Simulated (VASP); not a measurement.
# F (Pm-3m) in VASP: notebook

F is run at these levels: PBE; tasks: single point, relaxation of cell and atoms.

Everything below comes from runs of VASP 6.6.1. Logs are shortened: lines on timing, memory, paths and dates and some standing lists are left out, and cuts for length are marked.

## Step 1: The cell of the first run

The structure is cubic, space group Pm-3m (No. 221). Conventional cell: a = 2.120 Å, b = 2.120 Å, c = 2.120 Å, α = 90.00°, β = 90.00°, γ = 90.00°. Within 2.8 Å of F (site symmetry m-3m) lie 6 F at 2.12 Å.

## Step 2: Single point, PBE

The input, INCAR:

```
SYSTEM = F
PREC = Accurate
ENCUT = 600
EDIFF = 1E-6
ISMEAR = -1
SIGMA = 0.08
LREAL = .False.
LASPH = .True.
NELM = 120
ALGO = Normal
ISIF = 2
LWAVE = .False.
LCHARG = .False.
GGA = PE
NBANDS = 10
GGA_COMPAT = .False.
```

The input, KPOINTS:

```
regular mesh
0
Gamma
  16 16 16
  0 0 0
```

The input, POSCAR:

```
F
1.0
    2.1199464121      0.0000000000      0.0000000000
    0.0000000000      2.1199464121      0.0000000000
    0.0000000000      0.0000000000      2.1199464121
F
1
Direct
    0.0000000000      0.0000000000      0.0000000000
```

Potentials or basis: VASP PAW PBE potentials, release 64 (F).

Launch:

```console
cat potpaw_PBE.64/F/POTCAR > POTCAR
mpirun -np 1 vasp_std > vasp.out
```

OUTCAR:

```text
SYSTEM = F
   PREC = Accurate
   ENCUT = 600
   EDIFF = 1E-6
   ISMEAR = -1
   LREAL = .False.
   LASPH = .True.
   NELM = 120
   ISIF = 2
   GGA = PE

 ion  position               nearest neighbor table
   1  0.000  0.000  0.000-

  LATTYP: Found a simple cubic cell.
 ALAT       =     2.1199464121

  Lattice vectors:

 A1 = (   2.1199464121,   0.0000000000,   0.0000000000)
 A2 = (   0.0000000000,   2.1199464121,   0.0000000000)
 A3 = (   0.0000000000,   0.0000000000,   2.1199464121)

Analysis of symmetry for initial positions (statically):
=====================================================================
 Subroutine PRICEL returns:
 Original cell was already a primitive cell.

 Routine SETGRP: Setting up the symmetry group for a
 simple cubic supercell.

 Subroutine GETGRP returns: Found 48 space group operations
 (whereof 48 operations were pure point group operations)
 out of a pool of 48 trial point group operations.

The static configuration has the point symmetry O_h .

Analysis of symmetry for dynamics (positions and initial velocities):
=====================================================================
 Subroutine PRICEL returns:
 Original cell was already a primitive cell.

 Routine SETGRP: Setting up the symmetry group for a
 simple cubic supercell.

 Subroutine GETGRP returns: Found 48 space group operations
 (whereof 48 operations were pure point group operations)
 out of a pool of 48 trial point group operations.

The dynamic configuration has the point symmetry O_h .

 Subroutine INISYM returns: Found 48 space group operations
 (whereof 48 operations are pure point group operations),
 and found     1 'primitive' translations

----------------------------------------------------------------------------------------

                                     Primitive cell

  volume of cell :       9.5274

  direct lattice vectors                    reciprocal lattice vectors
     2.119946412  0.000000000  0.000000000     0.471710037  0.000000000  0.000000000
     0.000000000  2.119946412  0.000000000     0.000000000  0.471710037  0.000000000
     0.000000000  0.000000000  2.119946412     0.000000000  0.000000000  0.471710037

  length of vectors
     2.119946412  2.119946412  2.119946412     0.471710037  0.471710037  0.471710037

  position of ions in fractional coordinates (direct lattice)
     0.000000000  0.000000000  0.000000000

  ion indices of the primitive-cell ions
   primitive index   ion index
                 1           1

----------------------------------------------------------------------------------------

 KPOINTS: regular mesh

Automatic generation of k-mesh.
 Grid dimensions read from file:
 generate k-points for:   16   16   16

 Generating k-lattice:

  Cartesian coordinates                     Fractional coordinates (reciprocal lattice)
     0.029481877  0.000000000  0.000000000     0.062500000  0.000000000  0.000000000
     0.000000000  0.029481877  0.000000000     0.000000000  0.062500000  0.000000000
     0.000000000  0.000000000  0.029481877     0.000000000  0.000000000  0.062500000

  Length of vectors
     0.029481877  0.029481877  0.029481877

  Shift w.r.t. Gamma in fractional coordinates (k-lattice)
     0.000000000  0.000000000  0.000000000

 Subroutine IBZKPT returns following result:
 ===========================================

 Found    165 irreducible k-points:

 Following reciprocal coordinates:
            Coordinates               Weight
  0.000000  0.000000  0.000000      1.000000
  0.062500  0.000000  0.000000      6.000000
  0.125000  0.000000  0.000000      6.000000
  0.187500  0.000000  0.000000      6.000000
  0.250000  0.000000  0.000000      6.000000
  0.312500  0.000000  0.000000      6.000000
[... 16 lines left out ...]
  0.437500  0.125000  0.000000     24.000000
  0.500000  0.125000  0.000000     12.000000
 [... further k-points ...]
   k-points           NKPTS =    165   k-points in BZ     NKDIM =    165   number of bands    NBANDS=     10
   number of dos      NEDOS =    301   number of ions     NIONS =      1
   total plane-waves  NPLWV =   5832
   dimension x,y,z NGX =    18 NGY =   18 NGZ =   18
   dimension x,y,z NGXF=    36 NGYF=   36 NGZF=   36
   ions per type =               1
   NGX,Y,Z   is equivalent  to a cutoff of  14.12, 14.12, 14.12 a.u.
   NGXF,Y,Z  is equivalent  to a cutoff of  28.23, 28.23, 28.23 a.u.
 SYSTEM =  F
   PREC   = accura    normal or accurate (medium, high low for compatibility)
   ISTART =      0    job   : 0-new  1-cont  2-samecut
   ICHARG =      2    charge: 1-file 2-atom 10-const
   ISPIN  =      1    spin polarized calculation?
   LNONCOLLINEAR =      F non collinear calculations
   LSORBIT =      F    spin-orbit coupling
   LASPH  =      T    aspherical Exc in radial PAW
   ENCUT  =  600.0 eV  44.10 Ry    6.64 a.u.   4.23  4.23  4.23*2*pi/ulx,y,z
   NELM   =    120;   NELMIN=  2; NELMDL= -5     # of ELM steps
   EDIFF  = 0.1E-05   stopping-criterion for ELM
   LREAL  =      F    real-space projection
   EDIFFG = 0.1E-04   stopping-criterion for IOM
   NSW    =      0    number of steps for IOM
   IBRION =     -1    ionic relax: 0-MD 1-quasi-New 2-CG
   NFREE  =      0    steps in history (QN), initial steepest desc. (CG)
   ISIF   =      2    stress and relaxation
   ISYM   =      2    0-nonsym 1-usesym 2-fastsym
   POTIM  = 0.5000    time-step for ionic-motion
   TEBEG  =    0.0;   TEEND  =   0.0 temperature during run
   PSTRESS=    0.0 pullay stress
   NELECT =       7.0000    total number of electrons
   NUPDOWN=      -1.0000    fix difference up-down
   EMIN   =  10.00;   EMAX   =-10.00  energy-range for DOS
   EFERMI =   0.00;   METHOD = LEGACY
   ISMEAR =    -1;   SIGMA  =   0.08  broadening in eV -4-tet -1-fermi 0-gaus
   EFERMI_NEDOS =   21; number of points for ismear=-14 and -15
   IALGO  =     38    algorithm
   IMIX   =      4    mixing-type and parameters
     AMIX     =   0.40;   BMIX     =  1.00
     AMIX_MAG =   1.60;   BMIX_MAG =  1.00
  volume/ion in A,a.u.               =       9.53        64.29
  Fermi-wavevector in a.u.,A,eV,Ry     =   1.477234  2.791567 29.690910  2.182220
  Thomas-Fermi vector in A             =   2.591663
   LORBIT       =      0    0 simple, 1 ext, 2 COOP (PROOUT), +10 PAW based schemes
   GGA     = PE    functional components
   LHFCALC =     F    Hartree Fock is set to
   AEXX    =    0.0000 exact exchange contribution
   IVDW    =     0    specifies the selected vdW correction
   LEPSILON=     F    determine dielectric tensor
   LRPA    =     F    only Hartree local field effects (RPA)
 non-spin polarized calculation
  energy-cutoff  :      600.00
  volume of cell :        9.53
 maximum number of plane-waves:       328
 NGX is ok and might be reduce to    18

 number of electron       7.0000014 magnetization

 Free energy of the ion-electron system (eV)
  ---------------------------------------------------
  ext. energy  EPLUGINS =         0.00000000
  ---------------------------------------------------
  free energy    TOTEN  =        -1.03765484 eV

  energy without entropy =       -1.00489159  energy(sigma->0) =       -1.02127321

 E-fermi :  -2.2234     XC(G=0): -10.4584

 val. band max:       -2.2305749607   @ k =   0.2500   0.1250   0.0625
 cond. band min:      -2.2075621277   @ k =   0.3125   0.0625   0.0625
 fundamental gap:      0.0230128330
 Fermi energy:        -2.2233836479

 k-point     1 :       0.0000    0.0000    0.0000
  band No.  band energies     occupation
      1     -25.3206      2.00000
      2      -2.3527      1.66857
      3      -2.3527      1.66857
      4      -2.3527      1.66857
      5      10.9087      0.00000
      6      26.9503      0.00000
      7      26.9503      0.00000
      8      39.6761      0.00000
      9      39.6761      0.00000
     10      39.6761      0.00000

 k-point     2 :       0.0625    0.0000    0.0000
  band No.  band energies     occupation
      1     -25.2699      2.00000
      2      -2.5975      1.98156
      3      -2.3337      1.59775
      4      -2.3337      1.59775
      5      11.0950      0.00000
      6      26.8800      0.00000
      7      27.0694      0.00000
      8      39.5622      0.00000
      9      39.5622      0.00000
     10      39.6691      0.00000

 k-point     3 :       0.1250    0.0000    0.0000
  band No.  band energies     occupation
      1     -25.1223      2.00000
      2      -3.2670      2.00000
      3      -2.2789      1.33361
      4      -2.2789      1.33361
      5      11.6154      0.00000
      6      26.5912      0.00000
      7      27.4251      0.00000
      8      39.2294      0.00000
      9      39.2294      0.00000
     10      39.8343      0.00000

 k-point     4 :       0.1875    0.0000    0.0000
  band No.  band energies     occupation
      1     -24.8927      2.00000
      2      -4.2095      2.00000
      3      -2.1960      0.83076
      4      -2.1960      0.83076
      5      12.3875      0.00000
      6      25.9414      0.00000
      7      28.0102      0.00000
      8      38.7003      0.00000
      9      38.7003      0.00000
     10      40.4852      0.00000

 k-point     5 :       0.2500    0.0000    0.0000
  band No.  band energies     occupation
      1     -24.6066      2.00000
      2      -5.2549      2.00000
      3      -2.0968      0.34107
      4      -2.0968      0.34107
      5      13.3383      0.00000
      6      24.8996      0.00000
      7      28.8092      0.00000
      8      38.0443      0.00000
      9      38.0443      0.00000
     10      41.7381      0.00000

 k-point     6 :       0.3125    0.0000    0.0000
  band No.  band energies     occupation
      1     -24.3016      2.00000
      2      -6.2518      2.00000
      3      -1.9963      0.11058
      4      -1.9963      0.11058
      5      14.4184      0.00000
      6      23.5760      0.00000
      7      29.7884      0.00000
      8      37.3682      0.00000
      9      37.3682      0.00000
     10      43.4280      0.00000
[... 183 lines left out ...]
 k-point    21 :       0.3125    0.1250    0.0000
  band No.  band energies     occupation
      1     -24.1198      2.00000
      2      -6.0871      2.00000
      3      -2.7623      1.99763
      4      -1.9303      0.05003
      5      14.7350      0.00000
      6      23.9242      0.00000
      7      29.1326      0.00000
      8      35.4396      0.00000
      9      37.7009      0.00000
     10      43.8810      0.00000

 k-point    22 :       0.3750    0.1250    0.0000
  band No.  band energies     occupation
      1     -23.8491      2.00000
      2      -6.8878      2.00000
      3      -2.6461      1.98991
      4      -1.8459      0.01771
      5      15.7373      0.00000
      6      22.5273      0.00000
      7      30.1134      0.00000
      8      34.5900      0.00000
      9      37.2105      0.00000
     10      43.6409      0.00000

 k-point    23 :       0.4375    0.1250    0.0000
  band No.  band energies     occupation
      1     -23.6582      2.00000
      2      -7.4154      2.00000
      3      -2.5669      1.97307
      4      -1.7889      0.00872
      5      16.6624      0.00000
      6      21.3247      0.00000
      7      31.1923      0.00000
      8      33.5410      0.00000
      9      36.8686      0.00000
     10      43.4275      0.00000

 k-point    24 :       0.5000    0.1250    0.0000
  band No.  band energies     occupation
      1     -23.5892      2.00000
      2      -7.6000      2.00000
      3      -2.5389      1.96201
      4      -1.7688      0.00679
      5      17.1118      0.00000
      6      20.7762      0.00000
      7      32.1307      0.00000
      8      32.6031      0.00000
      9      36.7465      0.00000
     10      43.3411      0.00000

 [... further k-points ...]

------------------------ aborting loop because EDIFF is reached ----------------------------------------

  FORCE on cell =-STRESS in cart. coord.  units (eV):
  Direction    XX          YY          ZZ          XY          YZ          ZX
  --------------------------------------------------------------------------------------
  -------------------------------------------------------------------------------------
  Total        0.4455635      0.4455635      0.4455635     -0.0000000      0.0000000     -0.0000000
  in kB       74.9282416     74.9282416     74.9282416     -0.0000000      0.0000000     -0.0000000
  external PRESSURE =      74.9282416 kB  Pullay stress =       0.0000000 kB

 VOLUME and BASIS-vectors are now :
 -----------------------------------------------------------------------------
  energy-cutoff  :      600.00
  volume of cell :        9.53
      direct lattice vectors                 reciprocal lattice vectors
     2.119946412  0.000000000  0.000000000     0.471710037  0.000000000  0.000000000
     0.000000000  2.119946412  0.000000000     0.000000000  0.471710037  0.000000000
     0.000000000  0.000000000  2.119946412     0.000000000  0.000000000  0.471710037

 POSITION                                       TOTAL-FORCE (eV/Angst)
 -----------------------------------------------------------------------------------
      0.00000      0.00000      0.00000         0.000000      0.000000      0.000000
 -----------------------------------------------------------------------------------
    total drift:                                0.000000      0.000000      0.000000

  FREE ENERGIE OF THE ION-ELECTRON SYSTEM (eV)
  ---------------------------------------------------
  free  energy   TOTEN  =        -1.0376548384 eV

  energy  without entropy=       -1.0048915902  energy(sigma->0) =       -1.02127321
```

It took 11 s on 1 thread of Intel Xeon (Emerald Rapids), shared host; peak memory 0.12 GiB.

What came out:

```yaml
Free_energy: -1.0377 eV
Pressure: 7.5 GPa
Band_gap_on_the_k_mesh: zero (an odd number of electrons rules out a gap without spin polarisation)
```

Caveat: the cell stands under pressure; the nearest neighbours stand farther apart than a usual bond; an odd number of electrons without spin polarisation forces a metal; a magnetic or distorted state may lie lower.

(Part 1 of 2 ends here.)

The gap in the log of VASP goes by the Fermi energy; the results here count the filled bands.